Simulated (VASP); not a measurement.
# Cu (I4/mmm) in VASP: relaxation of cell and atoms with PBEsol

Aim: the relaxation of cell and atoms of Cu with PBEsol.

Everything below comes from runs of VASP 6.6.1. Logs are shortened: lines on timing, memory, paths and dates and some standing lists are left out, and cuts for length are marked.

### 1 The cell of the first run

Symmetry: I4/mmm, No. 139, tetragonal system. Conventional cell: a = 2.886 Å, b = 2.886 Å, c = 2.752 Å, α = 90.00°, β = 90.00°, γ = 90.00°. Within 3.2 Å of Cu (site symmetry 4/mmm) lie 14 Cu at 2.46 to 2.89 Å.

### 2 Relaxation of cell and atoms, PBEsol

File INCAR:

```
SYSTEM = Cu
ALGO = Normal ; EDIFF = 1E-6
EDIFFG = -0.005 ; ENCUT = 600
GGA = PS ; IBRION = 2
ISIF = 3 ; ISMEAR = 0
LASPH = .True. ; LCHARG = .False.
LREAL = .False. ; LWAVE = .False.
NELM = 100 ; NSW = 100
PREC = Accurate ; SIGMA = 0.1
```

File KPOINTS:

```
k-points
0
Gamma
  20 20 20
  0 0 0
```

File POSCAR:

```
Cu
1.0
   -1.4427933200      1.4427933200      1.3760814500
    1.4427933200     -1.4427933200      1.3760814500
    1.4427933200      1.4427933200     -1.3760814500
Cu
1
Direct
    0.0000000000      0.0000000000      0.0000000000
```

Potentials or basis: VASP PAW PBE potentials, release 64 (Cu).

On the command line:

```sh
$ cat potpaw_PBE.64/Cu/POTCAR > POTCAR
$ mpirun -np 1 vasp_std > vasp.out
```

OUTCAR:

```text
SYSTEM = Cu
   EDIFF = 1E-6
   EDIFFG = -0.005
   ENCUT = 600
   GGA = PS
   IBRION = 2
   ISIF = 3
   ISMEAR = 0
   LASPH = .True.
   LREAL = .False.
   NELM = 100
   NSW = 100
   PREC = Accurate

 ion  position               nearest neighbor table
   1  0.000  0.000  0.000-

  LATTYP: Found a body centered tetragonal cell.
 ALAT       =     2.8855866400
 C/A-ratio  =     0.9537620052

  Lattice vectors:

 A1 = (  -1.4427933200,   1.4427933200,   1.3760814500)
 A2 = (   1.4427933200,  -1.4427933200,   1.3760814500)
 A3 = (   1.4427933200,   1.4427933200,  -1.3760814500)

Analysis of symmetry for initial positions (statically):
=====================================================================
 Subroutine PRICEL returns:
 Original cell was already a primitive cell.

 Routine SETGRP: Setting up the symmetry group for a
 body centered tetragonal supercell.

 Subroutine GETGRP returns: Found 16 space group operations
 (whereof 16 operations were pure point group operations)
 out of a pool of 16 trial point group operations.

The static configuration has the point symmetry D_4h.

Analysis of symmetry for dynamics (positions and initial velocities):
=====================================================================
 Subroutine PRICEL returns:
 Original cell was already a primitive cell.

 Routine SETGRP: Setting up the symmetry group for a
 body centered tetragonal supercell.

 Subroutine GETGRP returns: Found 16 space group operations
 (whereof 16 operations were pure point group operations)
 out of a pool of 16 trial point group operations.

The dynamic configuration has the point symmetry D_4h.

 Subroutine INISYM returns: Found 16 space group operations
 (whereof 16 operations are pure point group operations),
 and found     1 'primitive' translations

----------------------------------------------------------------------------------------

                                     Primitive cell

  volume of cell :      11.4581

  direct lattice vectors                    reciprocal lattice vectors
    -1.442793320  1.442793320  1.376081450     0.000000000  0.346549983  0.363350585
     1.442793320 -1.442793320  1.376081450     0.346549983  0.000000000  0.363350585
     1.442793320  1.442793320 -1.376081450     0.346549983  0.346549983  0.000000000

  length of vectors
     2.461078074  2.461078074  2.461078074     0.502116060  0.502116060  0.490095685

  position of ions in fractional coordinates (direct lattice)
     0.000000000  0.000000000  0.000000000

  ion indices of the primitive-cell ions
   primitive index   ion index
                 1           1

----------------------------------------------------------------------------------------

 KPOINTS: k-points

Automatic generation of k-mesh.
 Grid dimensions read from file:
 generate k-points for:   20   20   20

 Generating k-lattice:

  Cartesian coordinates                     Fractional coordinates (reciprocal lattice)
     0.000000000  0.017327499  0.018167529     0.050000000 -0.000000000  0.000000000
     0.017327499  0.000000000  0.018167529    -0.000000000  0.050000000  0.000000000
     0.017327499  0.017327499  0.000000000     0.000000000  0.000000000  0.050000000

  Length of vectors
     0.025105803  0.025105803  0.024504784

  Shift w.r.t. Gamma in fractional coordinates (k-lattice)
     0.000000000  0.000000000  0.000000000

 Subroutine IBZKPT returns following result:
 ===========================================

 Found    641 irreducible k-points:

 Following reciprocal coordinates:
            Coordinates               Weight
  0.000000  0.000000  0.000000      1.000000
  0.050000 -0.000000  0.000000      8.000000
  0.100000 -0.000000  0.000000      8.000000
  0.150000 -0.000000  0.000000      8.000000
  0.200000 -0.000000  0.000000      8.000000
  0.250000 -0.000000  0.000000      8.000000
[... 16 lines left out ...]
 -0.400000  0.050000 -0.000000     16.000000
 -0.350000  0.050000  0.000000     16.000000
 [... further k-points ...]
   k-points           NKPTS =    641   k-points in BZ     NKDIM =    641   number of bands    NBANDS=      9
   number of dos      NEDOS =    301   number of ions     NIONS =      1
   total plane-waves  NPLWV =   8000
   dimension x,y,z NGX =    20 NGY =   20 NGZ =   20
   dimension x,y,z NGXF=    40 NGYF=   40 NGZF=   40
   ions per type =               1
   NGX,Y,Z   is equivalent  to a cutoff of  13.51, 13.51, 13.51 a.u.
   NGXF,Y,Z  is equivalent  to a cutoff of  27.02, 27.02, 27.02 a.u.
 SYSTEM =  Cu
   PREC   = accura    normal or accurate (medium, high low for compatibility)
   ISTART =      0    job   : 0-new  1-cont  2-samecut
   ICHARG =      2    charge: 1-file 2-atom 10-const
   ISPIN  =      1    spin polarized calculation?
   LNONCOLLINEAR =      F non collinear calculations
   LSORBIT =      F    spin-orbit coupling
   LASPH  =      T    aspherical Exc in radial PAW
   ENCUT  =  600.0 eV  44.10 Ry    6.64 a.u.   4.92  4.92  4.92*2*pi/ulx,y,z
   NELM   =    100;   NELMIN=  2; NELMDL= -5     # of ELM steps
   EDIFF  = 0.1E-05   stopping-criterion for ELM
   LREAL  =      F    real-space projection
   EDIFFG = -.5E-02   stopping-criterion for IOM
   NSW    =    100    number of steps for IOM
   IBRION =      2    ionic relax: 0-MD 1-quasi-New 2-CG
   NFREE  =      1    steps in history (QN), initial steepest desc. (CG)
   ISIF   =      3    stress and relaxation
   ISYM   =      2    0-nonsym 1-usesym 2-fastsym
   POTIM  = 0.5000    time-step for ionic-motion
   TEBEG  =    0.0;   TEEND  =   0.0 temperature during run
   PSTRESS=    0.0 pullay stress
   NELECT =      11.0000    total number of electrons
   NUPDOWN=      -1.0000    fix difference up-down
   EMIN   =  10.00;   EMAX   =-10.00  energy-range for DOS
   EFERMI =   0.00;   METHOD = LEGACY
   ISMEAR =     0;   SIGMA  =   0.10  broadening in eV -4-tet -1-fermi 0-gaus
   EFERMI_NEDOS =   21; number of points for ismear=-14 and -15
   IALGO  =     38    algorithm
   IMIX   =      4    mixing-type and parameters
     AMIX     =   0.40;   BMIX     =  1.00
     AMIX_MAG =   1.60;   BMIX_MAG =  1.00
  volume/ion in A,a.u.               =      11.46        77.32
  Fermi-wavevector in a.u.,A,eV,Ry     =   1.614984  3.051878 35.486359  2.608174
  Thomas-Fermi vector in A             =   2.709805
   LORBIT       =      0    0 simple, 1 ext, 2 COOP (PROOUT), +10 PAW based schemes
   GGA     = PS    functional components
   LHFCALC =     F    Hartree Fock is set to
   AEXX    =    0.0000 exact exchange contribution
   IVDW    =     0    specifies the selected vdW correction
   LEPSILON=     F    determine dielectric tensor
   LRPA    =     F    only Hartree local field effects (RPA)
 conjugate gradient relaxation of ions
 non-spin polarized calculation
 Gauss-broadening in eV      SIGMA  =   0.10
  energy-cutoff  :      600.00
  volume of cell :       11.46
 maximum number of plane-waves:       400
   NGX =  9   NGY =  9   NGZ =  9

--------------------------------------- Ionic step        1  -------------------------------------------

 number of electron      11.0000000 magnetization

 Free energy of the ion-electron system (eV)
  ---------------------------------------------------
  ext. energy  EPLUGINS =         0.00000000
  ---------------------------------------------------
  free energy    TOTEN  =        -4.26975927 eV

  energy without entropy =       -4.26750731  energy(sigma->0) =       -4.26863329

------------------------ aborting loop because EDIFF is reached ----------------------------------------

  FORCE on cell =-STRESS in cart. coord.  units (eV):
  Direction    XX          YY          ZZ          XY          YZ          ZX
  --------------------------------------------------------------------------------------
  -------------------------------------------------------------------------------------
  Total       -0.0300025     -0.0300025     -0.0687590      0.0000000      0.0000000      0.0000000
  in kB       -4.1952228     -4.1952228     -9.6145218      0.0000000      0.0000000      0.0000000
  external PRESSURE =      -6.0016558 kB  Pullay stress =       0.0000000 kB
[... 265 lines left out ...]
  energy  without entropy=       -4.2678071525  energy(sigma->0) =       -4.26891772

--------------------------------------- Ionic step        9  -------------------------------------------

 number of electron      11.0000005 magnetization

 Free energy of the ion-electron system (eV)
  ---------------------------------------------------
  ext. energy  EPLUGINS =         0.00000000
  ---------------------------------------------------
  free energy    TOTEN  =        -4.27003066 eV

  energy without entropy =       -4.26782650  energy(sigma->0) =       -4.26892858

 E-fermi :   7.8217     XC(G=0): -13.1076

 val. band max:        7.8172854146   @ k =  -0.1500  -0.4000   0.1500
 cond. band min:       7.8256375174   @ k =   0.5000   0.2000   0.1500
 fundamental gap:      0.0083521028
 Fermi energy:         7.8216861361

 k-point     1 :       0.0000    0.0000    0.0000
  band No.  band energies     occupation
      1      -1.8188      2.00000
      2       4.4511      2.00000
      3       4.7067      2.00000
      4       4.7067      2.00000
      5       5.5304      2.00000
      6       5.8026      2.00000
      7      32.5367      0.00000
      8      32.5367      0.00000
      9      34.1947      0.00000
[... 265 lines left out ...]
 k-point    24 :      -0.3500    0.0500    0.0000
  band No.  band energies     occupation
      1       1.7501      2.00000
      2       3.9870      2.00000
      3       4.7194      2.00000
      4       5.6300      2.00000
      5       5.7567      2.00000
      6       5.9855      2.00000
      7      18.4377      0.00000
      8      25.2864      0.00000
      9      26.8866      0.00000

 [... further k-points ...]

------------------------ aborting loop because EDIFF is reached ----------------------------------------

  FORCE on cell =-STRESS in cart. coord.  units (eV):
  Direction    XX          YY          ZZ          XY          YZ          ZX
  --------------------------------------------------------------------------------------
  -------------------------------------------------------------------------------------
  Total        0.0001188      0.0001188     -0.0022329      0.0000000      0.0000000      0.0000000
  in kB        0.0166686      0.0166686     -0.3133388      0.0000000      0.0000000      0.0000000
  external PRESSURE =      -0.0933339 kB  Pullay stress =       0.0000000 kB
[... 16 lines left out ...]
  FREE ENERGIE OF THE ION-ELECTRON SYSTEM (eV)
  ---------------------------------------------------
  free  energy   TOTEN  =        -4.2700306601 eV

  energy  without entropy=       -4.2678265037  energy(sigma->0) =       -4.26892858

 reached required accuracy - stopping structural energy minimisation
```

It took 1.8 min on 1 thread of Intel Xeon 6975P-C (Granite Rapids), shared host; peak memory 0.22 GiB.

What came out:

| Property | Result |
| --- | --- |
| Free energy | -4.2700 eV |
| Relaxed volume | 11.42 Å³/atom |
| Relaxed cell | a = 2.459 Å, b = 2.459 Å, c = 2.459 Å, α = 107.88°, β = 107.88°, γ = 112.71° |
| Space group after relaxing (to 0.1 Å) | I4/mmm (No. 139) |
| Energy gained by relaxing | 0.3 meV/atom |
| Ionic steps | 9 |
| Pressure after relaxing | 0.0 GPa |
| Band gap on the k mesh | zero (an odd number of electrons rules out a gap without spin polarisation) |

Step by step:
```csv
step,energy change (eV),largest force (eV/Å),pressure (GPa),volume (Å³)
1,0.0000,0.0000,-0.60,11.46
2,-0.0001,0.0000,0.36,11.39
3,-0.0001,0.0000,0.15,11.40
4,-0.0001,0.0000,0.09,11.41
5,-0.0002,0.0000,0.06,11.41
6,-0.0002,0.0000,0.01,11.41
7,-0.0003,0.0000,-0.11,11.42
8,-0.0003,0.0000,-0.05,11.42
9,-0.0003,0.0000,-0.01,11.42
```

Final structure:
```cif
data_structure
_symmetry_space_group_name_H-M 'P 1'
_symmetry_Int_Tables_number 1
_cell_length_a 2.4589
_cell_length_b 2.4589
_cell_length_c 2.4589
_cell_angle_alpha 107.877
_cell_angle_beta 107.877
_cell_angle_gamma 112.709
_cell_volume 11.42
loop_
_atom_site_label
_atom_site_type_symbol
_atom_site_fract_x
_atom_site_fract_y
_atom_site_fract_z
_atom_site_occupancy
Cu1 Cu 0.00000 0.00000 0.00000 1
```

Caveat: the PAW data sets were made with another functional, which shifts forces and pressure a little.
